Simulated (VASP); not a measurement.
# HoO (P-6m2) in VASP: further runs

Runs on HoO. Level: PBE. Tasks: single point.

All numbers are computed with VASP 6.6.1; they aren't measurements. Logs are shortened: lines on timing, memory, paths and dates and some standing lists are left out, and cuts for length are marked.

### 1 The cell of the first run

It takes space group P-6m2 (No. 187, hexagonal). The conventional cell has a = 3.247 Å, b = 3.247 Å, c = 3.097 Å, α = 90.00°, β = 90.00°, γ = 120.00°. Ho (site symmetry -6m2) has 6 O at 2.43 Å and 8 Ho at 3.10 to 3.25 Å within 3.3 Å. Within 3.3 Å of O (site symmetry -6m2) lie 6 Ho at 2.43 Å and 8 O at 3.10 to 3.25 Å.

The cell was built from a structure type or drawn by symmetry, and may not be a known phase.

### 2 Single point, PBE

Input file INCAR:

```
ALGO = Normal
EDIFF = 1E-6
ENCUT = 600
GGA = PE
GGA_COMPAT = F
ISIF = 2
ISMEAR = 0
LASPH = T
LCHARG = F
LMAXMIX = 6
LREAL = F
LWAVE = F
NBANDS = 14
NELM = 200
PREC = Accurate
SIGMA = 0.1
```

Input file KPOINTS:

```
k-points
0
Gamma
  6 6 4
```

Input file POSCAR:

```
HoO
1.0
    3.2471170357      0.0000000000      0.0000000000
   -1.6235585179      2.8120858420      0.0000000000
    0.0000000000      0.0000000000      3.0965593402
Ho O
1 1
Direct
    0.0000000000      0.0000000000      0.0000000000
    0.6666666667      0.3333333333      0.5000000000
```

Potentials or basis: VASP PAW PBE potentials, release 64 (Ho_3, O), 4f in core.

Run with:

```bash
> cat potpaw_PBE.64/Ho_3/POTCAR potpaw_PBE.64/O/POTCAR > POTCAR
> mpirun -np 1 vasp_std > vasp.out
```

OUTCAR:

```text
EDIFF = 1E-6
   ENCUT = 600
   GGA = PE
   ISIF = 2
   ISMEAR = 0
   LASPH = T
   LREAL = F
   NELM = 200
   PREC = Accurate

 ion  position               nearest neighbor table
   1  0.000  0.000  0.000-   2 2.43   2 2.43   2 2.43   2 2.43   2 2.43   2 2.43
   2  0.667  0.333  0.500-   1 2.43   1 2.43   1 2.43   1 2.43   1 2.43   1 2.43

  LATTYP: Found a hexagonal cell.
 ALAT       =     3.2471170357
 C/A-ratio  =     0.9536334250

  Lattice vectors:

 A1 = (   3.2471170357,   0.0000000000,   0.0000000000)
 A2 = (  -1.6235585179,   2.8120858420,   0.0000000000)
 A3 = (   0.0000000000,   0.0000000000,   3.0965593402)

Analysis of symmetry for initial positions (statically):
=====================================================================
 Subroutine PRICEL returns:
 Original cell was already a primitive cell.

 Routine SETGRP: Setting up the symmetry group for a
 hexagonal supercell.

 Subroutine GETGRP returns: Found 12 space group operations
 (whereof 12 operations were pure point group operations)
 out of a pool of 24 trial point group operations.

The static configuration has the point symmetry D_3h.

Analysis of symmetry for dynamics (positions and initial velocities):
=====================================================================
 Subroutine PRICEL returns:
 Original cell was already a primitive cell.

 Routine SETGRP: Setting up the symmetry group for a
 hexagonal supercell.

 Subroutine GETGRP returns: Found 12 space group operations
 (whereof 12 operations were pure point group operations)
 out of a pool of 24 trial point group operations.

The dynamic configuration has the point symmetry D_3h.

 Subroutine INISYM returns: Found 12 space group operations
 (whereof 12 operations are pure point group operations),
 and found     1 'primitive' translations

----------------------------------------------------------------------------------------

                                     Primitive cell

  volume of cell :      28.2752

  direct lattice vectors                    reciprocal lattice vectors
     3.247117036  0.000000000  0.000000000     0.307965493  0.177803961  0.000000000
    -1.623558518  2.812085842  0.000000000     0.000000000  0.355607921  0.000000000
     0.000000000  0.000000000  3.096559340     0.000000000  0.000000000  0.322939072

  length of vectors
     3.247117036  3.247117036  3.096559340     0.355607921  0.355607921  0.322939072

[... 84 lines left out ...]
   POTIM  = 0.5000    time-step for ionic-motion
   TEBEG  =    0.0;   TEEND  =   0.0 temperature during run
   PSTRESS=    0.0 pullay stress
   NELECT =      15.0000    total number of electrons
   NUPDOWN=      -1.0000    fix difference up-down
   EMIN   =  10.00;   EMAX   =-10.00  energy-range for DOS
   EFERMI =   0.00;   METHOD = LEGACY
   ISMEAR =     0;   SIGMA  =   0.10  broadening in eV -4-tet -1-fermi 0-gaus
   EFERMI_NEDOS =   21; number of points for ismear=-14 and -15
   IALGO  =     38    algorithm
   IMIX   =      4    mixing-type and parameters
     AMIX     =   0.40;   BMIX     =  1.00
     AMIX_MAG =   1.60;   BMIX_MAG =  1.00
  volume/ion in A,a.u.               =      14.14        95.41
  Fermi-wavevector in a.u.,A,eV,Ry     =   1.325267  2.504391 23.896344  1.756332
  Thomas-Fermi vector in A             =   2.454740
   LORBIT       =      0    0 simple, 1 ext, 2 COOP (PROOUT), +10 PAW based schemes
   GGA     = PE    functional components
   LHFCALC =     F    Hartree Fock is set to
   AEXX    =    0.0000 exact exchange contribution
   IVDW    =     0    specifies the selected vdW correction
   LEPSILON=     F    determine dielectric tensor
   LRPA    =     F    only Hartree local field effects (RPA)
 non-spin polarized calculation
 Gauss-broadening in eV      SIGMA  =   0.10
  energy-cutoff  :      600.00
  volume of cell :       28.28
 maximum number of plane-waves:       960
 NGX is ok and might be reduce to    28
   NGX = 13   NGY = 13   NGZ = 13

 number of electron      15.0000000 magnetization

 Free energy of the ion-electron system (eV)
  ---------------------------------------------------
  ext. energy  EPLUGINS =         0.00000000
  ---------------------------------------------------
  free energy    TOTEN  =       -14.52338313 eV

  energy without entropy =      -14.51562932  energy(sigma->0) =      -14.51950622

 E-fermi :   6.0622     XC(G=0): -11.5912

 val. band max:        5.9199973864   @ k =   0.5000  -0.0000   0.2500
 cond. band min:       6.0664328221   @ k =   0.1667   0.1667   0.2500
 fundamental gap:      0.1464354356
 Fermi energy:         6.0622025727

 k-point     1 :       0.0000    0.0000    0.0000
  band No.  band energies     occupation
      1     -17.8852      2.00000
      2     -17.8852      2.00000
      3     -17.8728      2.00000
      4     -14.1274      2.00000
      5       0.9538      2.00000
      6       0.9538      2.00000
      7       1.7038      2.00000
      8       3.9656      2.00000
      9       5.8895      1.98541
     10       9.6415      0.00000
     11       9.6415      0.00000
     12      12.3822      0.00000
     13      12.3822      0.00000
     14      17.5184      0.00000
[... 326 lines left out ...]
      1     -18.7865      2.00000
      2     -18.5663      2.00000
      3     -18.4828      2.00000
      4     -13.6341      2.00000
      5      -1.1636      2.00000
      6       0.0475      2.00000
      7       1.4385      2.00000
      8       7.4266      0.00000
      9       9.9096      0.00000
     10      10.8737      0.00000
     11      12.3231      0.00000
     12      12.7769      0.00000
     13      17.0858      0.00000
     14      17.9876      0.00000

------------------------ aborting loop because EDIFF is reached ----------------------------------------

  FORCE on cell =-STRESS in cart. coord.  units (eV):
  Direction    XX          YY          ZZ          XY          YZ          ZX
  --------------------------------------------------------------------------------------
  -------------------------------------------------------------------------------------
  Total        0.1324454      0.1324454      0.1455490     -0.0000000      0.0000000      0.0000000
  in kB        7.5048403      7.5048403      8.2473411     -0.0000000      0.0000000      0.0000000
  external PRESSURE =       7.7523406 kB  Pullay stress =       0.0000000 kB

 VOLUME and BASIS-vectors are now :
 -----------------------------------------------------------------------------
  energy-cutoff  :      600.00
  volume of cell :       28.28
      direct lattice vectors                 reciprocal lattice vectors
     3.247117036  0.000000000  0.000000000     0.307965493  0.177803961  0.000000000
    -1.623558518  2.812085842  0.000000000     0.000000000  0.355607921  0.000000000
     0.000000000  0.000000000  3.096559340     0.000000000  0.000000000  0.322939072

 POSITION                                       TOTAL-FORCE (eV/Angst)
 -----------------------------------------------------------------------------------
      0.00000      0.00000      0.00000        -0.000000     -0.000000      0.000000
      1.62356      0.93736      1.54828         0.000000      0.000000      0.000000
 -----------------------------------------------------------------------------------
    total drift:                               -0.000001      0.000000      0.000000

  FREE ENERGIE OF THE ION-ELECTRON SYSTEM (eV)
  ---------------------------------------------------
  free  energy   TOTEN  =       -14.5233831294 eV

  energy  without entropy=      -14.5156293191  energy(sigma->0) =      -14.51950622
```

stdout:

```text
POSCAR found type information on POSCAR HoO
 POSCAR found :  2 types and       2 ions
 scaLAPACK will be used
 LDA part: xc-table for (Slater+PW92), standard interpolation
 POSCAR, INCAR and KPOINTS ok, starting setup
 FFT: planning ... GRIDC
 FFT: planning ... GRID_SOFT
 FFT: planning ... GRID
 WAVECAR not read
 entering main loop
```

It took 6 s on 1 thread of Intel Xeon 6975P-C (Granite Rapids), shared host; peak memory 0.16 GiB.

Results:

```yaml
Free_energy: -14.5234 eV
Pressure: 0.8 GPa
Band_gap_on_the_k_mesh: zero (an odd number of electrons rules out a gap without spin polarisation)
```

Caveat: the k points lie up to 0.51 Å⁻¹ apart, too coarse for converged energies and pressures of a metal; spin-orbit coupling is left out, which moves the levels of the heavy elements; the 4f electrons are frozen in the core, so they carry no moment and show no levels; an odd number of electrons without spin polarisation forces a metal; a magnetic or distorted state may lie lower; the run has no spin polarisation. With open d or f shells a metallic result of PBE can be an artefact of self-interaction; +U or a hybrid may open a gap.

### 3 Single point, PBE

This run uses another cell than the first one, of 18.12 Å³/atom.

Input file INCAR:

```
SYSTEM = HoO
ALGO = Normal ; EDIFF = 1E-6
ENCUT = 600 ; GGA = PE
GGA_COMPAT = .FALSE. ; ISIF = 2
ISMEAR = 0 ; LASPH = .TRUE.
LCHARG = .TRUE. ; LELF = .TRUE.
LMAXMIX = 6 ; LREAL = .FALSE.
LVHAR = .TRUE. ; LWAVE = .FALSE.
NBANDS = 14 ; NELM = 200
PREC = Accurate ; SIGMA = 0.1
```

Input file KPOINTS:

```
k-points
0
G
  6 6 4
  0 0 0
```

Input file POSCAR:

```
HoO
1.0
    3.1547250000      0.0000000000      0.0000000000
   -1.5773625000      2.7320719900      0.0000000000
    0.0000000000      0.0000000000      4.2042769400
Ho O
1 1
Direct
    0.0000000000      0.0000000000      0.0000000000
    0.6666666700      0.3333333300      0.5000000000
```

Potentials or basis: VASP PAW PBE potentials, release 64 (Ho_3, O), 4f in core.

Run with:

```bash
> cat potpaw_PBE.64/Ho_3/POTCAR potpaw_PBE.64/O/POTCAR > POTCAR
> mpirun -np 1 vasp_std > vasp.out
```

OUTCAR:

```text
SYSTEM = HoO
   EDIFF = 1E-6
   ENCUT = 600
   GGA = PE
   ISIF = 2
   ISMEAR = 0
   LASPH = .TRUE.
   LREAL = .FALSE.
   NELM = 200
   PREC = Accurate

 ion  position               nearest neighbor table
   1  0.000  0.000  0.000-   2 2.78   2 2.78   2 2.78   2 2.78   2 2.78   2 2.78
   2  0.667  0.333  0.500-   1 2.78   1 2.78   1 2.78   1 2.78   1 2.78   1 2.78

  LATTYP: Found a hexagonal cell.
 ALAT       =     3.1547250000
 C/A-ratio  =     1.3326920540

  Lattice vectors:
[... 539 lines left out ...]

------------------------ aborting loop because EDIFF is reached ----------------------------------------

  FORCE on cell =-STRESS in cart. coord.  units (eV):
  Direction    XX          YY          ZZ          XY          YZ          ZX
  --------------------------------------------------------------------------------------
  -------------------------------------------------------------------------------------
  Total        2.1132674      2.1132674    -14.7326084      0.0000000     -0.0000000      0.0000000
  in kB       93.4372572     93.4372570   -651.3962659      0.0000000     -0.0000000      0.0000000
  external PRESSURE =    -154.8405839 kB  Pullay stress =       0.0000000 kB

 VOLUME and BASIS-vectors are now :
 -----------------------------------------------------------------------------
  energy-cutoff  :      600.00
  volume of cell :       36.24
      direct lattice vectors                 reciprocal lattice vectors
     3.154725000  0.000000000  0.000000000     0.316984840  0.183011283  0.000000000
    -1.577362500  2.732071990  0.000000000     0.000000000  0.366022566  0.000000000
     0.000000000  0.000000000  4.204276940     0.000000000  0.000000000  0.237853028

 POSITION                                       TOTAL-FORCE (eV/Angst)
 -----------------------------------------------------------------------------------
      0.00000      0.00000      0.00000        -0.000000      0.000000      0.000000
      1.57736      0.91069      2.10214         0.000000      0.000000      0.000000
 -----------------------------------------------------------------------------------
    total drift:                               -0.000019      0.000011      0.000000

  FREE ENERGIE OF THE ION-ELECTRON SYSTEM (eV)
  ---------------------------------------------------
  free  energy   TOTEN  =       -12.2217300372 eV

  energy  without entropy=      -12.2071585346  energy(sigma->0) =      -12.21444429
```

Run time: 8.4 s. Hardware: 1 thread of Intel Xeon 6975P-C (Granite Rapids), shared host; peak memory 0.18 GiB.

What came out:

- Free energy: -12.2217 eV
- Pressure: -15.5 GPa
- Band gap on the k mesh: zero (an odd number of electrons rules out a gap without spin polarisation)

Stress tensor (GPa, compression positive):
```
  9.34   0.00   0.00
  0.00   9.34   0.00
  0.00   0.00 -65.14
```

Levels at points of the mesh, in eV from the Fermi level:
```
           k point  band 6  band 7  band 8  band 9  band 10  band 11
(0.00, 0.00, 0.00)   -2.41   -0.70   -0.70    2.82     2.82     3.00
(0.50, 0.00, 0.00)   -3.10   -1.07   -0.85    3.55     5.03     5.04
(0.00, 0.00, 0.50)   -0.55   -0.55   -0.16    2.35     2.35     5.97
(0.50, 0.00, 0.50)   -2.88   -1.25   -0.23    2.39     5.30     6.06
```

Caveat: the k points lie up to 0.38 Å⁻¹ apart, too coarse for converged energies and pressures of a metal; spin-orbit coupling is left out, which moves the levels of the heavy elements; the 4f electrons are frozen in the core, so they carry no moment and show no levels; an odd number of electrons without spin polarisation forces a metal; a magnetic or distorted state may lie lower; the run has no spin polarisation. Spin polarisation is off, so any magnetic state and its effect on volume and gap are missing.
